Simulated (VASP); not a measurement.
Here is a VASP 6.6.1 calculation.

File POSCAR:

```
Au
1.0
    0.0000000000      2.0350000000      2.0350000000
    2.0350000000      0.0000000000      2.0350000000
    2.0350000000      2.0350000000      0.0000000000
Au
1
Direct
    0.0000000000      0.0000000000      0.0000000000
```

Contents of INCAR.step1:

```
SYSTEM = Au
PREC = Accurate ; ENCUT = 520
EDIFF = 1E-5 ; ISMEAR = -1
SIGMA = 0.05 ; LREAL = .FALSE.
LASPH = .TRUE. ; NELM = 150
ALGO = Normal ; ISIF = 2
LWAVE = .TRUE. ; LCHARG = .FALSE.
MAGMOM = 0 0 0 ; LORBIT = 11
LSORBIT = .TRUE. ; GGA_COMPAT = .FALSE.
LORBMOM = .TRUE. ; LMAXMIX = 4
GGA = PE ; NBANDS = 22
```

The input INCAR.step2:

```
SYSTEM = Au
PREC = Accurate ; ENCUT = 520
EDIFF = 1E-6 ; ISMEAR = -1
SIGMA = 0.05 ; LREAL = .FALSE.
LASPH = .TRUE. ; NELM = 150
ALGO = Normal ; ISIF = 2
LWAVE = .FALSE. ; LCHARG = .FALSE.
MAGMOM = 0 0 0 ; LORBIT = 11
LSORBIT = .TRUE. ; GGA_COMPAT = .FALSE.
LORBMOM = .TRUE. ; LMAXMIX = 4
GGA = PE ; LHFCALC = .TRUE.
HFSCREEN = 0.2079 ; PRECFOCK = Normal
ISTART = 1 ; NBANDS = 22
```

File KPOINTS:

```
Automatic mesh
0
G
  5 5 5
  0 0 0
```

Potentials or basis: VASP PAW PBE potentials, release 64 (Au).

Command:

```sh
$ cat potpaw_PBE.64/Au/POTCAR > POTCAR
$ cp INCAR.step1 INCAR
$ mpirun -np 1 vasp_ncl > vasp.out
$ cp INCAR.step2 INCAR
$ mpirun -np 1 vasp_ncl > vasp.out
```

Q: Predict the net moment.

A: 0.00 μB per cell.

Q: Predict the pressure.

A: 4.9 GPa.

Moments on the atoms (μB; x, y, z):
```
Au  0.00 0.00 0.00
```

Caveat: the k points lie up to 0.53 Å⁻¹ apart; the PAW data sets were made with another functional, which shifts forces and pressure a little.

The HSE06 single point with spin-orbit coupling behind this took 14 min (wall time) on one MPI rank of Intel Xeon Platinum 8488C (Sapphire Rapids). The host was shared with other jobs, which can slow a run.
